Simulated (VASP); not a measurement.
# Hg (Im-3m) in VASP: notebook

Hg is run at these levels: PBE; tasks: single point.

All numbers are computed with VASP 6.6.1; they aren't measurements. Logs are shortened: lines on timing, memory, paths and dates and some standing lists are left out, and cuts for length are marked.

**1. The cell of the first run**

It takes space group Im-3m (No. 229, cubic). Conventional cell: a = 3.281 Å, b = 3.281 Å, c = 3.281 Å, α = 90.00°, β = 90.00°, γ = 90.00°. Hg (site symmetry m-3m) has 14 Hg at 2.84 to 3.28 Å within 3.7 Å.

**2. Single point, PBE**

INCAR

```
SYSTEM = Hg
ALGO = Normal
EDIFF = 1E-6
ENCUT = 520
GGA = PE
ISIF = 2
ISMEAR = -1
LASPH = .True.
LCHARG = .False.
LREAL = .False.
LWAVE = .False.
NBANDS = 12
NELM = 80
PREC = Accurate
SIGMA = 0.05
```

KPOINTS

```
k-points
0
Gamma
  16 16 16
  0 0 0
```

POSCAR

```
Hg
1.0
   -1.6404530927      1.6404530927      1.6404530927
    1.6404530927     -1.6404530927      1.6404530927
    1.6404530927      1.6404530927     -1.6404530927
Hg
1
Direct
    0.0000000000      0.0000000000      0.0000000000
```

Potentials or basis: VASP PAW PBE potentials, release 64 (Hg).

Run with:

```sh
cat potpaw_PBE.64/Hg/POTCAR > POTCAR
mpirun -np 1 vasp_std > vasp.out
```

OUTCAR:

```text
SYSTEM = Hg
   EDIFF = 1E-6
   ENCUT = 520
   GGA = PE
   ISIF = 2
   ISMEAR = -1
   LASPH = .True.
   LREAL = .False.
   NELM = 80
   PREC = Accurate

 ion  position               nearest neighbor table
   1  0.000  0.000  0.000-

  LATTYP: Found a body centered cubic cell.
 ALAT       =     3.2809061854

  Lattice vectors:

 A1 = (  -1.6404530927,   1.6404530927,   1.6404530927)
 A2 = (   1.6404530927,  -1.6404530927,   1.6404530927)
 A3 = (   1.6404530927,   1.6404530927,  -1.6404530927)

Analysis of symmetry for initial positions (statically):
=====================================================================
 Subroutine PRICEL returns:
 Original cell was already a primitive cell.

 Routine SETGRP: Setting up the symmetry group for a
 body centered cubic supercell.

 Subroutine GETGRP returns: Found 48 space group operations
 (whereof 48 operations were pure point group operations)
 out of a pool of 48 trial point group operations.

The static configuration has the point symmetry O_h .

Analysis of symmetry for dynamics (positions and initial velocities):
=====================================================================
 Subroutine PRICEL returns:
 Original cell was already a primitive cell.

 Routine SETGRP: Setting up the symmetry group for a
 body centered cubic supercell.

 Subroutine GETGRP returns: Found 48 space group operations
 (whereof 48 operations were pure point group operations)
 out of a pool of 48 trial point group operations.

The dynamic configuration has the point symmetry O_h .

 Subroutine INISYM returns: Found 48 space group operations
 (whereof 48 operations are pure point group operations),
 and found     1 'primitive' translations

----------------------------------------------------------------------------------------

                                     Primitive cell

  volume of cell :      17.6584

  direct lattice vectors                    reciprocal lattice vectors
    -1.640453093  1.640453093  1.640453093     0.000000000  0.304793842  0.304793842
     1.640453093 -1.640453093  1.640453093     0.304793842  0.000000000  0.304793842
     1.640453093  1.640453093 -1.640453093     0.304793842  0.304793842  0.000000000

  length of vectors
     2.841348104  2.841348104  2.841348104     0.431043584  0.431043584  0.431043584

  position of ions in fractional coordinates (direct lattice)
     0.000000000  0.000000000  0.000000000

  ion indices of the primitive-cell ions
[... 75 lines left out ...]
   LREAL  =      F    real-space projection
   EDIFFG = 0.1E-04   stopping-criterion for IOM
   NSW    =      0    number of steps for IOM
   IBRION =     -1    ionic relax: 0-MD 1-quasi-New 2-CG
   NFREE  =      0    steps in history (QN), initial steepest desc. (CG)
   ISIF   =      2    stress and relaxation
   ISYM   =      2    0-nonsym 1-usesym 2-fastsym
   POTIM  = 0.5000    time-step for ionic-motion
   TEBEG  =    0.0;   TEEND  =   0.0 temperature during run
   PSTRESS=    0.0 pullay stress
   NELECT =      12.0000    total number of electrons
   NUPDOWN=      -1.0000    fix difference up-down
   EMIN   =  10.00;   EMAX   =-10.00  energy-range for DOS
   EFERMI =   0.00;   METHOD = LEGACY
   ISMEAR =    -1;   SIGMA  =   0.05  broadening in eV -4-tet -1-fermi 0-gaus
   EFERMI_NEDOS =   21; number of points for ismear=-14 and -15
   IALGO  =     38    algorithm
   IMIX   =      4    mixing-type and parameters
     AMIX     =   0.40;   BMIX     =  1.00
     AMIX_MAG =   1.60;   BMIX_MAG =  1.00
  volume/ion in A,a.u.               =      17.66       119.16
  Fermi-wavevector in a.u.,A,eV,Ry     =   1.439300  2.719883 28.185632  2.071586
  Thomas-Fermi vector in A             =   2.558171
   LORBIT       =      0    0 simple, 1 ext, 2 COOP (PROOUT), +10 PAW based schemes
   GGA     = PE    functional components
[... 5 lines left out ...]
 non-spin polarized calculation
  energy-cutoff  :      520.00
  volume of cell :       17.66
 maximum number of plane-waves:       490
 NGX is ok and might be reduce to    24

 number of electron      12.0000002 magnetization

 Free energy of the ion-electron system (eV)
  ---------------------------------------------------
  ext. energy  EPLUGINS =         0.00000000
  ---------------------------------------------------
  free energy    TOTEN  =         0.58980541 eV

  energy without entropy =        0.59254252  energy(sigma->0) =        0.59117397

 E-fermi :   5.8881     XC(G=0): -12.5307

 val. band max:        5.7808350819   @ k =   0.4375   0.0625   0.0000
 cond. band min:       5.9199809799   @ k =   0.5000   0.5000   0.2500
 fundamental gap:      0.1391458980
 Fermi energy:         5.8880852234

 k-point     1 :       0.0000    0.0000    0.0000
  band No.  band energies     occupation
      1      -6.2749      2.00000
      2      -2.8457      2.00000
      3      -2.8457      2.00000
      4      -2.8457      2.00000
      5      -1.3038      2.00000
      6      -1.3038      2.00000
      7      21.5096      0.00000
      8      21.5096      0.00000
      9      21.5096      0.00000
     10      26.4703      0.00000
     11      26.4703      0.00000
     12      26.4703      0.00000
[... 331 lines left out ...]
 k-point    24 :       0.2500    0.1875    0.0000
  band No.  band energies     occupation
      1      -3.9066      2.00000
      2      -3.2399      2.00000
      3      -2.4123      2.00000
      4      -1.5605      2.00000
      5      -1.1007      2.00000
      6       1.0608      2.00000
      7      10.6310      0.00000
      8      13.6430      0.00000
      9      17.9112      0.00000
     10      23.5307      0.00000
     11      26.4308      0.00000
     12      28.8871      0.00000

 [... further k-points ...]

------------------------ aborting loop because EDIFF is reached ----------------------------------------

  FORCE on cell =-STRESS in cart. coord.  units (eV):
  Direction    XX          YY          ZZ          XY          YZ          ZX
  --------------------------------------------------------------------------------------
  -------------------------------------------------------------------------------------
  Total        4.5921563      4.5921563      4.5921563      0.0000000      0.0000000     -0.0000000
  in kB      416.6542396    416.6542396    416.6542396      0.0000000      0.0000000     -0.0000000
  external PRESSURE =     416.6542396 kB  Pullay stress =       0.0000000 kB

 VOLUME and BASIS-vectors are now :
 -----------------------------------------------------------------------------
  energy-cutoff  :      520.00
  volume of cell :       17.66
      direct lattice vectors                 reciprocal lattice vectors
    -1.640453093  1.640453093  1.640453093     0.000000000  0.304793842  0.304793842
     1.640453093 -1.640453093  1.640453093     0.304793842  0.000000000  0.304793842
     1.640453093  1.640453093 -1.640453093     0.304793842  0.304793842  0.000000000

 POSITION                                       TOTAL-FORCE (eV/Angst)
 -----------------------------------------------------------------------------------
      0.00000      0.00000      0.00000        -0.000000      0.000000     -0.000000
 -----------------------------------------------------------------------------------
    total drift:                               -0.000000      0.000000      0.000000

  FREE ENERGIE OF THE ION-ELECTRON SYSTEM (eV)
  ---------------------------------------------------
  free  energy   TOTEN  =         0.5898054139 eV

  energy  without entropy=        0.5925425230  energy(sigma->0) =        0.59117397
```

OSZICAR:

```text
N       E                     dE             d eps       ncg     rms          rms(c)
DAV:   1     0.755265449570E+02    0.75527E+02   -0.69993E+03  3664   0.102E+03
DAV:   2     0.167315402274E+01   -0.73853E+02   -0.69573E+02  3808   0.240E+02
DAV:   3     0.532205957140E+00   -0.11409E+01   -0.11399E+01  4040   0.327E+01
DAV:   4     0.531167914789E+00   -0.10380E-02   -0.10380E-02  3816   0.100E+00
DAV:   5     0.531166897442E+00   -0.10173E-05   -0.10181E-05  3988   0.303E-02    0.971E+00
DAV:   6     0.580047407134E+00    0.48881E-01   -0.88831E-02  4060   0.362E+00    0.628E+00
DAV:   7     0.588968904251E+00    0.89215E-02   -0.27903E-02  4036   0.187E+00    0.122E+00
DAV:   8     0.589823236633E+00    0.85433E-03   -0.38402E-03  3760   0.835E-01    0.707E-02
DAV:   9     0.589813161316E+00   -0.10075E-04   -0.11962E-05  3896   0.390E-02    0.107E-02
DAV:  10     0.589805512153E+00   -0.76492E-05   -0.50108E-06  3756   0.244E-02    0.200E-03
DAV:  11     0.589805413876E+00   -0.98277E-07   -0.56211E-08  1960   0.226E-03
   1 F= 0.58980541E+00 E0= 0.59117397E+00  d E =-.273711E-02
```

stdout:

```text
POSCAR found type information on POSCAR Hg
 POSCAR found :  1 types and       1 ions
 scaLAPACK will be used
 LDA part: xc-table for (Slater+PW92), standard interpolation
 POSCAR, INCAR and KPOINTS ok, starting setup
 FFT: planning ... GRIDC
 FFT: planning ... GRID_SOFT
 FFT: planning ... GRID
 WAVECAR not read
 entering main loop
```

Wall time 16 s (1 thread of Intel Xeon Platinum 8275CL at 3.00GHz (Skylake/Cascade Lake), shared host); peak memory 0.16 GiB.

What came out:

| Item | Value |
| --- | --- |
| Free energy | 0.5898 eV |
| Pressure | 41.7 GPa |
| Band gap on the k mesh | zero (bands 6 and 7 overlap by 4.26 eV) |

Levels at points of the mesh, in eV from the Fermi level:
| k point | band 3 | band 4 | band 5 | band 6 | band 7 | band 8 | band 9 | band 10 |
| --- | --- | --- | --- | --- | --- | --- | --- | --- |
| (0.00, 0.00, 0.00) | -8.73 | -8.73 | -7.19 | -7.19 | 15.62 | 15.62 | 15.62 | 20.58 |
| (0.50, 0.00, 0.00) | -7.30 | -7.07 | -6.01 | -3.10 | -0.60 | 10.58 | 11.08 | 17.94 |
| (0.50, 0.50, 0.50) | -6.30 | -6.30 | -6.30 | 3.65 | 3.65 | 3.65 | 5.62 | 12.00 |

Caveat: the cell stands under pressure; spin-orbit coupling is left out, which moves the levels of the heavy elements.

**3. Single point, PBE**

INCAR

```
PREC = Accurate
ENCUT = 520
EDIFF = 1E-7
ISMEAR = -1
SIGMA = 0.05
LREAL = F
LASPH = T
NELM = 100
ALGO = Normal
ISIF = 2
LWAVE = F
LCHARG = T
GGA = PE
LELF = T
LVHAR = T
NBANDS = 12
```

KPOINTS

```
regular mesh
0
Gamma
  16 16 16
```

POSCAR

```
Hg
1.0
   -1.6403231215      1.6403231215      1.6403231215
    1.6403231215     -1.6403231215      1.6403231215
    1.6403231215      1.6403231215     -1.6403231215
Hg
1
Direct
    0.0000000000      0.0000000000      0.0000000000
```

Potentials or basis: VASP PAW PBE potentials, release 64 (Hg).

Run with:

```sh
cat potpaw_PBE.64/Hg/POTCAR > POTCAR
mpirun -np 1 vasp_std > vasp.out
```

Wall time 17 s (1 thread of Intel Xeon Platinum 8275CL at 3.00GHz (Skylake/Cascade Lake), shared host); peak memory 0.16 GiB.

Results (log left out):

| Property | Result |
| --- | --- |
| Free energy | 0.5909 eV |
| Pressure | 41.7 GPa |
| Band gap on the k mesh | zero (bands 6 and 7 overlap by 4.26 eV) |

Levels at points of the mesh, in eV from the Fermi level:
```csv
k point,band 2,band 3,band 4,band 5,band 6,band 7,band 8,band 9,band 10,band 11
"(0.00, 0.00, 0.00)",-8.74,-8.74,-8.74,-7.19,-7.19,15.62,15.62,15.62,20.59,20.59
"(0.50, 0.00, 0.00)",-9.56,-7.30,-7.07,-6.01,-3.10,-0.60,10.58,11.08,17.94,18.37
"(0.50, 0.50, 0.50)",-10.14,-6.30,-6.30,-6.30,3.65,3.65,3.65,5.62,12.00,12.00
```

Caveat: the cell stands under pressure; spin-orbit coupling is left out, which moves the levels of the heavy elements.

The gap in the log of VASP goes by the Fermi energy; the results here count the filled bands.